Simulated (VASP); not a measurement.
# TiAl (P4/mmm) in VASP: further runs, part 2 of 2

VASP 6.6.1. The steps go on from the part before.

## 4. Single point, PBEsol

This run uses another cell than the first one, of 15.18 Å³/atom.

Contents of INCAR:

```
SYSTEM = TiAl
PREC = Accurate
ENCUT = 520
EDIFF = 1E-6
ISMEAR = 0
SIGMA = 0.1
LREAL = .FALSE.
LASPH = .TRUE.
NELM = 60
ALGO = Normal
ISIF = 2
LWAVE = .FALSE.
LCHARG = .FALSE.
GGA = PS
NBANDS = 14
```

Contents of KPOINTS:

```
Automatic mesh
0
G
  14 14 10
  0 0 0
```

Contents of POSCAR:

```
TiAl
1.0
    2.7591465974      0.0000000000      0.0000000000
    0.0000000000      2.7591465974      0.0000000000
    0.0000000000      0.0000000000      3.9891196026
Ti Al
1 1
Direct
    0.5000000000      0.5000000000      0.5000000000
    0.0000000000      0.0000000000      0.0000000000
```

Potentials or basis: VASP PAW PBE potentials, release 64 (Ti_sv, Al).

The run is started by

```console
$ cat potpaw_PBE.64/Ti_sv/POTCAR potpaw_PBE.64/Al/POTCAR > POTCAR
$ mpirun -np 1 vasp_std > vasp.out
```

OUTCAR:

```text
SYSTEM = TiAl
   PREC = Accurate
   ENCUT = 520
   EDIFF = 1E-6
   ISMEAR = 0
   LREAL = .FALSE.
   LASPH = .TRUE.
   NELM = 60
   ISIF = 2
   GGA = PS

 ion  position               nearest neighbor table
   1  0.500  0.500  0.500-   2 2.79   2 2.79   2 2.79   2 2.79   2 2.79   2 2.79   2 2.79   2 2.79

   2  0.000  0.000  0.000-   1 2.79   1 2.79   1 2.79   1 2.79   1 2.79   1 2.79   1 2.79   1 2.79

  LATTYP: Found a simple tetragonal cell.
 ALAT       =     2.7591465974
 C/A-ratio  =     1.4457802301

  Lattice vectors:

[... 597 lines left out ...]

  FORCE on cell =-STRESS in cart. coord.  units (eV):
  Direction    XX          YY          ZZ          XY          YZ          ZX
  --------------------------------------------------------------------------------------
  -------------------------------------------------------------------------------------
  Total        0.9506543      0.9506543      0.9560122      0.0000000      0.0000000      0.0000000
  in kB       50.1541166     50.1541166     50.4367880      0.0000000      0.0000000      0.0000000
  external PRESSURE =      50.2483404 kB  Pullay stress =       0.0000000 kB

 VOLUME and BASIS-vectors are now :
 -----------------------------------------------------------------------------
  energy-cutoff  :      520.00
  volume of cell :       30.37
      direct lattice vectors                 reciprocal lattice vectors
     2.759146597  0.000000000  0.000000000     0.362430906  0.000000000  0.000000000
     0.000000000  2.759146597  0.000000000     0.000000000  0.362430906  0.000000000
     0.000000000  0.000000000  3.989119603     0.000000000  0.000000000  0.250681880

 POSITION                                       TOTAL-FORCE (eV/Angst)
 -----------------------------------------------------------------------------------
      1.37957      1.37957      1.99456         0.000000      0.000000      0.000000
      0.00000      0.00000      0.00000         0.000000      0.000000      0.000000
 -----------------------------------------------------------------------------------
    total drift:                                0.000000      0.000000     -0.000000

  FREE ENERGIE OF THE ION-ELECTRON SYSTEM (eV)
  ---------------------------------------------------
  free  energy   TOTEN  =       -13.2347344194 eV

  energy  without entropy=      -13.2266837285  energy(sigma->0) =      -13.23070907
```

It took 34 s on 1 thread of AMD EPYC 9R45 (Zen 5), shared host; peak memory 0.19 GiB.

Results:

* Free energy: -13.2347 eV
* Pressure: 5.0 GPa
* Band gap on the k mesh: zero (an odd number of electrons rules out a gap without spin polarisation)

Caveat: the cell stands under pressure; the PAW data sets were made with another functional, which shifts forces and pressure a little.

## 5. Single point, PBEsol

This run uses another cell than the first one, of 15.52 Å³/atom.

Contents of INCAR:

```
ALGO     = Fast           # electronic algorithm
EDIFF    = 1E-6           # SCF threshold, eV
ENCUT    = 520            # plane-wave cutoff, eV
GGA      = PS             # functional
ISIF     = 2              # what is computed and relaxed
ISMEAR   = 0              # smearing method
LASPH    = True           # aspherical terms in the spheres
LCHARG   = False          # write CHGCAR
LREAL    = False          # projectors in reciprocal space
LWAVE    = False          # write WAVECAR
NBANDS   = 14             # bands
NELM     = 80             # most SCF steps
PREC     = Accurate       # precision mode
SIGMA    = 0.1            # smearing width, eV
```

Contents of KPOINTS:

```
k-points
0
Gamma
  14 14 10
```

Contents of POSCAR:

```
TiAl
1.0
    2.7794230032      0.0000000000      0.0000000000
    0.0000000000      2.7794230032      0.0000000000
    0.0000000000      0.0000000000      4.0189580938
Ti Al
1 1
Direct
    0.5000000000      0.5000000000      0.5000000000
    0.0000000000      0.0000000000      0.0000000000
```

The run is started by

```console
$ cat potpaw_PBE.64/Ti_sv/POTCAR potpaw_PBE.64/Al/POTCAR > POTCAR
$ mpirun -np 1 vasp_std > vasp.out
```

Wall time 77 s (1 thread of AMD EPYC 9R45 (Zen 5), shared host); peak memory 0.19 GiB.

The run converged. Its results:

```yaml
Free_energy: -13.2498 eV
Pressure: 1.6 GPa
Band_gap_on_the_k_mesh: zero (an odd number of electrons rules out a gap without spin polarisation)
```

Stress tensor (GPa, compression positive):
```
1.58 0.00 0.00
0.00 1.58 0.00
0.00 0.00 1.66
```

Levels at points of the mesh, in eV from the Fermi level:
| k point | band 5 | band 6 | band 7 | band 8 | band 9 | band 10 | band 11 | band 12 |
| --- | --- | --- | --- | --- | --- | --- | --- | --- |
| (0.00, 0.00, 0.00) | -9.23 | -1.98 | -0.90 | -0.33 | 2.27 | 2.27 | 3.47 | 6.47 |
| (0.50, 0.00, 0.00) | -4.66 | -4.55 | -1.80 | -0.28 | 1.80 | 2.66 | 4.72 | 5.21 |
| (0.50, 0.50, 0.00) | -3.31 | -0.47 | -0.41 | -0.41 | -0.26 | -0.26 | 4.49 | 5.37 |
| (0.00, 0.00, 0.50) | -7.69 | -5.37 | -0.72 | 0.62 | 1.91 | 1.91 | 3.49 | 8.04 |
| (0.50, 0.00, 0.50) | -5.02 | -3.00 | -1.23 | -1.09 | 1.41 | 1.85 | 2.42 | 4.05 |
| (0.50, 0.50, 0.50) | -2.67 | -2.35 | -2.35 | 2.06 | 2.23 | 2.71 | 4.36 | 4.36 |

Caveat: the PAW data sets were made with another functional, which shifts forces and pressure a little.

## 6. The runs side by side

```tsv
cell	gap on the mesh (eV)	pressure (GPa)
a = 2.677, b = 2.677, c = 3.869 Å, 2 atoms	none	20.1
a = 2.728, b = 2.728, c = 3.944 Å, 2 atoms	none	10.0
a = 2.759, b = 2.759, c = 3.989 Å, 2 atoms	none	5.0
a = 2.779, b = 2.779, c = 4.019 Å, 2 atoms	none	1.6
```

Alike in all rows: task single point; level PBEsol; potentials or basis VASP PAW PBE potentials, release 64 (Ti_sv, Al); no spin polarisation; k mesh 14 × 14 × 10; cutoff (eV) 520; smearing gaussian 0.1 eV.

Caveats: the PAW data sets were made with another functional, which shifts forces and pressure a little; the cell stands under pressure (at least some runs).

Total energies depend on the potentials used, so only differences within one code and one set of settings carry meaning.
